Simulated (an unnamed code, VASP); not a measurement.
# Bi: VASP beside the unnamed code

The input POSCAR:

```
Bi
1.0
    2.2672586491      1.3090023913      4.1166667488
   -2.2672586491      1.3090023913      4.1166667488
    0.0000000000     -2.6180047827      4.1166667487
Bi
2
Direct
    0.2317091399      0.2317091399      0.2317091399
    0.7682908601      0.7682908601      0.7682908601
```

File INCAR.step1:

```
SYSTEM = Bi
PREC = Accurate
ENCUT = 520
ISMEAR = -1
SIGMA = 0.3
LREAL = .FALSE.
LASPH = .TRUE.
NELM = 80
NBANDS = 22
GGA = PE
ALGO = Normal
EDIFF = 1E-4
LWAVE = .TRUE.
LCHARG = .FALSE.
```

INCAR.step2

```
SYSTEM = Bi
PREC = Accurate
ENCUT = 520
EDIFF = 1E-7
ISMEAR = -1
SIGMA = 0.3
LREAL = .FALSE.
LASPH = .TRUE.
NELM = 80
ALGO = Normal
ISIF = 2
LWAVE = .FALSE.
LCHARG = .FALSE.
METAGGA = R2SCAN
LMIXTAU = .TRUE.
NBANDS = 22
ISTART = 1
```

Contents of KPOINTS:

```
Automatic mesh
0
G
  9 9 9
  0 0 0
```

Input for the unnamed code:

```yaml
crystal:
  lattice:
    - [2.2672586491, 1.3090023913, 4.1166667488]
    - [-2.2672586491, 1.3090023913, 4.1166667488]
    - [0.0, -2.6180047827, 4.1166667487]
  atoms:
    - { symbol: Bi, position: [0.2317091399, 0.2317091399, 0.2317091399] }
    - { symbol: Bi, position: [0.7682908601, 0.7682908601, 0.7682908601] }
hamiltonian:
  xc: r2scan
  pseudopotentials:
    kind: paw
    paw:
      Bi: "pseudopotentials/Bi.paw"
basis:
  ecutwfc: 500
  fft_grid_basis: typed
kpoints:
  mp_grid: { grid: [9, 9, 9], shift: [0, 0, 0] }
magnetization:
  spin_polarized: false
scf:
  occupations: { method: fermi_dirac, width: 0.3 }
  lower_state_search: "off"
output:
  stress: true
  write_density: true
  write_potential: true
  elf: true
  volumetric_format: npy
```

Alike in both runs: task single point; functional r2SCAN; k mesh 9 × 9 × 9; occupations fermi-dirac, width 0.3 eV; no spin polarisation.

```csv
,VASP,unnamed code
version,VASP 6.6.1,unnamed code
potentials or method,"VASP PAW PBE potentials, release 64 (Bi_d)","plane waves (500 eV) with PAW, scalar-relativistic"
plane-wave cutoff (eV),520,500
valence electrons in the cell,30,30
```

|  | VASP | unnamed code | unnamed code less VASP |
| --- | --- | --- | --- |
| pressure (GPa) | 0.1 | 0.2 | +0.04 |

VASP's potentials were made for PBE, not for r2SCAN.

Neither program's run includes spin-orbit coupling.

Cost of the runs:

|  | VASP | unnamed code |
| --- | --- | --- |
| wall time | not given | 14 s |
| run on | 1 core | 2 threads |
| processor | Intel Xeon Platinum 8488C (Sapphire Rapids) | Arm Neoverse V1 |
| launch command | `mpirun -np 1 vasp_std > vasp.out` | `dft run input.yaml --threads 2 --pin off --max-ram 5120MiB --backend cpu --events-out ev --progress --plain --runs-dir out` |

Each run was timed once on a shared host, so it is rough. A run may also have computed things that aren't shown. The unnamed code was a development build. These times show the scale of the cost.
